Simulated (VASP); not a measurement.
# DyAgH2 (P6_3/mmc) in VASP: single point with PBE

Aim: the single point of DyAgH2 with PBE.

All numbers are computed with VASP 6.6.1; they aren't measurements. Logs are shortened: lines on timing, memory, paths and dates and some standing lists are left out, and cuts for length are marked.

## Step 1: The cell of the first run

It takes space group P6_3/mmc (No. 194, hexagonal). Conventional cell: a = 4.195 Å, b = 4.195 Å, c = 6.845 Å, α = 90.00°, β = 90.00°, γ = 120.00°. Within 3.1 Å of Dy (site symmetry -6m2) lie 8 H at 2.35 to 2.65 Å and 6 Ag at 2.97 Å. Within 3.5 Å of Ag (site symmetry -3m) lie 6 H at 2.50 Å and 6 Dy at 2.97 Å and 2 Ag at 3.42 Å. H (site symmetry 3m) has 4 H at 2.15 to 2.73 Å and 4 Dy at 2.35 to 2.65 Å and 3 Ag at 2.50 Å within 2.9 Å.

The cell was generated, and may not be a known phase.

## Step 2: Single point, PBE

Contents of INCAR:

```
SYSTEM = DyAgH2
  ALGO = Normal
  EDIFF = 1E-6
  ENCUT = 500
  GGA = PE
  GGA_COMPAT = .False.
  ISIF = 2
  ISMEAR = 0
  LASPH = .True.
  LCHARG = .False.
  LMAXMIX = 6
  LREAL = .False.
  LWAVE = .False.
  NBANDS = 32
  NELM = 200
  PREC = Accurate
  SIGMA = 0.2
```

Contents of KPOINTS:

```
k-points
0
Gamma
  5 5 2
  0 0 0
```

Contents of POSCAR:

```
DyAgH2
1.0
    4.1951088810      0.0000000000      0.0000000000
   -2.0975544405      3.6330708626      0.0000000000
    0.0000000000      0.0000000000      6.8451931452
Dy Ag H
2 2 4
Direct
    0.3333333333      0.6666666667      0.2500000000
    0.6666666667      0.3333333333      0.7500000000
    0.0000000000      0.0000000000      0.0000000000
    0.0000000000      0.0000000000      0.5000000000
    0.3333333333      0.6666666667      0.9073258594
    0.6666666667      0.3333333333      0.4073258594
    0.3333333333      0.6666666667      0.5926741406
    0.6666666667      0.3333333333      0.0926741406
```

Potentials or basis: VASP PAW PBE potentials, release 64 (Dy_3, Ag, H), 4f in core.

Started as:

```console
cat potpaw_PBE.64/Dy_3/POTCAR potpaw_PBE.64/Ag/POTCAR potpaw_PBE.64/H/POTCAR > POTCAR
mpirun -np 1 vasp_std > vasp.out
```

OUTCAR:

```text
SYSTEM = DyAgH2
   EDIFF = 1E-6
   ENCUT = 500
   GGA = PE
   ISIF = 2
   ISMEAR = 0
   LASPH = .True.
   LREAL = .False.
   NELM = 200
   PREC = Accurate

 ion  position               nearest neighbor table
   1  0.333  0.667  0.250-   5 2.35   7 2.35   3 2.97   4 2.97   3 2.97   4 2.97   3 2.97   4 2.97

   2  0.667  0.333  0.750-   6 2.35   8 2.35   3 2.97   4 2.97   3 2.97   4 2.97   3 2.97   4 2.97

   3  0.000  0.000  0.000-   1 2.97   2 2.97   2 2.97   1 2.97   2 2.97   1 2.97   4 3.42   4 3.42

   4  0.000  0.000  0.500-   1 2.97   2 2.97   2 2.97   1 2.97   2 2.97   1 2.97   3 3.42   3 3.42

   5  0.333  0.667  0.907-   1 2.35
   6  0.667  0.333  0.407-   2 2.35
   7  0.333  0.667  0.593-   1 2.35
   8  0.667  0.333  0.093-   2 2.35

  LATTYP: Found a hexagonal cell.
 ALAT       =     4.1951088810
 C/A-ratio  =     1.6317081009

  Lattice vectors:

 A1 = (   4.1951088810,   0.0000000000,   0.0000000000)
 A2 = (  -2.0975544405,   3.6330708626,   0.0000000000)
 A3 = (   0.0000000000,   0.0000000000,   6.8451931452)

Analysis of symmetry for initial positions (statically):
=====================================================================
 Subroutine PRICEL returns:
 Original cell was already a primitive cell.

 Routine SETGRP: Setting up the symmetry group for a
 hexagonal supercell.

 Subroutine GETGRP returns: Found 24 space group operations
 (whereof 12 operations were pure point group operations)
 out of a pool of 24 trial point group operations.

The static configuration has the point symmetry D_3d.
 The point group associated with its full space group is D_6h.

Analysis of symmetry for dynamics (positions and initial velocities):
=====================================================================
 Subroutine PRICEL returns:
 Original cell was already a primitive cell.

 Routine SETGRP: Setting up the symmetry group for a
 hexagonal supercell.

 Subroutine GETGRP returns: Found 24 space group operations
 (whereof 12 operations were pure point group operations)
 out of a pool of 24 trial point group operations.

The dynamic configuration has the point symmetry D_3d.
 The point group associated with its full space group is D_6h.

 Subroutine INISYM returns: Found 24 space group operations
 (whereof 12 operations are pure point group operations),
 and found     1 'primitive' translations

----------------------------------------------------------------------------------------

                                     Primitive cell

  volume of cell :     104.3285

  direct lattice vectors                    reciprocal lattice vectors
     4.195108881  0.000000000  0.000000000     0.238372836  0.137624621  0.000000000
    -2.097554441  3.633070863  0.000000000     0.000000000  0.275249242  0.000000000
     0.000000000  0.000000000  6.845193145     0.000000000  0.000000000  0.146087916

  length of vectors
     4.195108881  4.195108881  6.845193145     0.275249242  0.275249242  0.146087916

  position of ions in fractional coordinates (direct lattice)
     0.333333333  0.666666667  0.250000000
     0.666666667  0.333333333  0.750000000
     0.000000000  0.000000000  0.000000000
     0.000000000  0.000000000  0.500000000
     0.333333333  0.666666667  0.907325859
     0.666666667  0.333333333  0.407325859
     0.333333333  0.666666667  0.592674141
     0.666666667  0.333333333  0.092674141

  ion indices of the primitive-cell ions
   primitive index   ion index
                 1           1
                 2           2
                 3           3
                 4           4
                 5           5
                 6           6
                 7           7
                 8           8

----------------------------------------------------------------------------------------

 KPOINTS: k-points

Automatic generation of k-mesh.
 Grid dimensions read from file:
 generate k-points for:    5    5    2

 Generating k-lattice:

  Cartesian coordinates                     Fractional coordinates (reciprocal lattice)
     0.047674567  0.027524924  0.000000000     0.200000000  0.000000000  0.000000000
     0.000000000  0.055049848  0.000000000     0.000000000  0.200000000  0.000000000
     0.000000000  0.000000000  0.073043958     0.000000000  0.000000000  0.500000000

  Length of vectors
     0.055049848  0.055049848  0.073043958

  Shift w.r.t. Gamma in fractional coordinates (k-lattice)
     0.000000000  0.000000000  0.000000000

 Subroutine IBZKPT returns following result:
 ===========================================

 Found     10 irreducible k-points:

 Following reciprocal coordinates:
            Coordinates               Weight
  0.000000  0.000000  0.000000      1.000000
  0.200000  0.000000  0.000000      6.000000
  0.400000  0.000000  0.000000      6.000000
  0.200000  0.200000  0.000000      6.000000
  0.400000  0.200000  0.000000      6.000000
  0.000000  0.000000  0.500000      1.000000
  0.200000  0.000000  0.500000      6.000000
  0.400000  0.000000  0.500000      6.000000
  0.200000  0.200000  0.500000      6.000000
  0.400000  0.200000  0.500000      6.000000
   k-points           NKPTS =     10   k-points in BZ     NKDIM =     10   number of bands    NBANDS=     32
   number of dos      NEDOS =    301   number of ions     NIONS =      8
   total plane-waves  NPLWV =  51200
   dimension x,y,z NGX =    32 NGY =   32 NGZ =   50
   dimension x,y,z NGXF=    64 NGYF=   64 NGZF=  100
   ions per type =               2   2   4
   NGX,Y,Z   is equivalent  to a cutoff of  12.68, 12.68, 12.14 a.u.
   NGXF,Y,Z  is equivalent  to a cutoff of  25.36, 25.36, 24.29 a.u.
 SYSTEM =  DyAgH2
   PREC   = accura    normal or accurate (medium, high low for compatibility)
   ISTART =      0    job   : 0-new  1-cont  2-samecut
   ICHARG =      2    charge: 1-file 2-atom 10-const
   ISPIN  =      1    spin polarized calculation?
   LNONCOLLINEAR =      F non collinear calculations
   LSORBIT =      F    spin-orbit coupling
   LASPH  =      T    aspherical Exc in radial PAW
   ENCUT  =  500.0 eV  36.75 Ry    6.06 a.u.   7.65  7.65 12.48*2*pi/ulx,y,z
   NELM   =    200;   NELMIN=  2; NELMDL= -5     # of ELM steps
   EDIFF  = 0.1E-05   stopping-criterion for ELM
   LREAL  =      F    real-space projection
   EDIFFG = 0.1E-04   stopping-criterion for IOM
   NSW    =      0    number of steps for IOM
   IBRION =     -1    ionic relax: 0-MD 1-quasi-New 2-CG
   NFREE  =      0    steps in history (QN), initial steepest desc. (CG)
   ISIF   =      2    stress and relaxation
   ISYM   =      2    0-nonsym 1-usesym 2-fastsym
   POTIM  = 0.5000    time-step for ionic-motion
   TEBEG  =    0.0;   TEEND  =   0.0 temperature during run
   PSTRESS=    0.0 pullay stress
   NELECT =      44.0000    total number of electrons
   NUPDOWN=      -1.0000    fix difference up-down
   EMIN   =  10.00;   EMAX   =-10.00  energy-range for DOS
   EFERMI =   0.00;   METHOD = LEGACY
   ISMEAR =     0;   SIGMA  =   0.20  broadening in eV -4-tet -1-fermi 0-gaus
   EFERMI_NEDOS =   21; number of points for ismear=-14 and -15
   IALGO  =     38    algorithm
   IMIX   =      4    mixing-type and parameters
     AMIX     =   0.40;   BMIX     =  1.00
     AMIX_MAG =   1.60;   BMIX_MAG =  1.00
  volume/ion in A,a.u.               =      13.04        88.01
  Fermi-wavevector in a.u.,A,eV,Ry     =   1.227698  2.320012 20.507268  1.507242
  Thomas-Fermi vector in A             =   2.362651
   LORBIT       =      0    0 simple, 1 ext, 2 COOP (PROOUT), +10 PAW based schemes
   GGA     = PE    functional components
   LHFCALC =     F    Hartree Fock is set to
   AEXX    =    0.0000 exact exchange contribution
   IVDW    =     0    specifies the selected vdW correction
   LEPSILON=     F    determine dielectric tensor
   LRPA    =     F    only Hartree local field effects (RPA)
 non-spin polarized calculation
 Gauss-broadening in eV      SIGMA  =   0.20
  energy-cutoff  :      500.00
  volume of cell :      104.33
 maximum number of plane-waves:      2671
 NGX is ok and might be reduce to    32
   NGX = 15   NGY = 15   NGZ = 25

 number of electron      43.9999991 magnetization

 Free energy of the ion-electron system (eV)
  ---------------------------------------------------
  ext. energy  EPLUGINS =         0.00000000
  ---------------------------------------------------
  free energy    TOTEN  =       -29.28444197 eV

  energy without entropy =      -29.26464282  energy(sigma->0) =      -29.27454239

 E-fermi :   4.9442     XC(G=0): -10.9132

 val. band max:        4.8586525016   @ k =   0.4000   0.2000   0.0000
 cond. band min:       5.2254134115   @ k =   0.2000   0.0000   0.0000
 fundamental gap:      0.3667609099
 Fermi energy:         4.9441922929

 k-point     1 :       0.0000    0.0000    0.0000
  band No.  band energies     occupation
      1     -18.6351      2.00000
      2     -18.4737      2.00000
      3     -18.4737      2.00000
      4     -18.4620      2.00000
      5     -18.4409      2.00000
      6     -18.4409      2.00000
[... 24 lines left out ...]
     31       8.1822      0.00000
     32      10.3338      0.00000

 k-point     2 :       0.2000    0.0000    0.0000
  band No.  band energies     occupation
      1     -18.6124      2.00000
      2     -18.5039      2.00000
      3     -18.4862      2.00000
      4     -18.4805      2.00000
      5     -18.4739      2.00000
      6     -18.4516      2.00000
[... 24 lines left out ...]
     31       9.9569      0.00000
     32      10.8977      0.00000
[... 243 lines left out ...]
     31      10.8086      0.00000
     32      10.8086      0.00000

 k-point    10 :       0.4000    0.2000    0.5000
  band No.  band energies     occupation
      1     -18.5837      2.00000
      2     -18.5837      2.00000
      3     -18.5156      2.00000
      4     -18.5156      2.00000
      5     -18.4901      2.00000
      6     -18.4901      2.00000
[... 24 lines left out ...]
     31      10.6334      0.00000
     32      10.6334      0.00000

------------------------ aborting loop because EDIFF is reached ----------------------------------------

  FORCE on cell =-STRESS in cart. coord.  units (eV):
  Direction    XX          YY          ZZ          XY          YZ          ZX
  --------------------------------------------------------------------------------------
  -------------------------------------------------------------------------------------
  Total       -0.0571642     -0.0571642     -0.0074486      0.0000000      0.0000000      0.0000000
  in kB       -0.8778736     -0.8778736     -0.1143881      0.0000000      0.0000000      0.0000000
  external PRESSURE =      -0.6233785 kB  Pullay stress =       0.0000000 kB

 VOLUME and BASIS-vectors are now :
 -----------------------------------------------------------------------------
  energy-cutoff  :      500.00
  volume of cell :      104.33
      direct lattice vectors                 reciprocal lattice vectors
     4.195108881  0.000000000  0.000000000     0.238372836  0.137624621  0.000000000
    -2.097554441  3.633070863  0.000000000     0.000000000  0.275249242  0.000000000
     0.000000000  0.000000000  6.845193145     0.000000000  0.000000000  0.146087916

 POSITION                                       TOTAL-FORCE (eV/Angst)
 -----------------------------------------------------------------------------------
     -0.00000      2.42205      1.71130        -0.000000      0.000000      0.000000
      2.09755      1.21102      5.13389         0.000000     -0.000000      0.000000
      0.00000      0.00000      0.00000         0.000000      0.000000      0.000000
      0.00000      0.00000      3.42260        -0.000000      0.000000      0.000000
     -0.00000      2.42205      6.21082         0.000000      0.000000     -0.014362
      2.09755      1.21102      2.78822        -0.000000     -0.000000     -0.014362
     -0.00000      2.42205      4.05697         0.000000     -0.000000      0.014362
      2.09755      1.21102      0.63437        -0.000000     -0.000000      0.014362
 -----------------------------------------------------------------------------------
    total drift:                               -0.000000      0.000000     -0.000000

  FREE ENERGIE OF THE ION-ELECTRON SYSTEM (eV)
  ---------------------------------------------------
  free  energy   TOTEN  =       -29.2844419695 eV

  energy  without entropy=      -29.2646428203  energy(sigma->0) =      -29.27454239
```

Wall time 60 s (1 thread of Intel Xeon 8259CL, shared host); peak memory 0.23 GiB.

What came out:

| Quantity | Value |
| --- | --- |
| Free energy | -29.2844 eV |
| Pressure | -0.1 GPa |
| Largest force | 0.014 eV/Å |
| Band gap on the k mesh | zero (bands 22 and 23 overlap by 1.83 eV) |

Forces in eV/Å, atoms in the order of the input:
```
Dy   0.000  0.000  0.000
Dy   0.000  0.000  0.000
Ag   0.000  0.000  0.000
Ag   0.000  0.000  0.000
H    0.000  0.000 -0.014
H    0.000  0.000 -0.014
H    0.000  0.000  0.014
H    0.000  0.000  0.014
```

Caveat: the k points lie up to 0.46 Å⁻¹ apart, too coarse for converged energies and pressures of a metal; spin-orbit coupling is left out, which moves the levels of the heavy elements; the 4f electrons are frozen in the core, so they carry no moment and show no levels.

The gap in the log of VASP goes by the Fermi energy; the results here count the filled bands.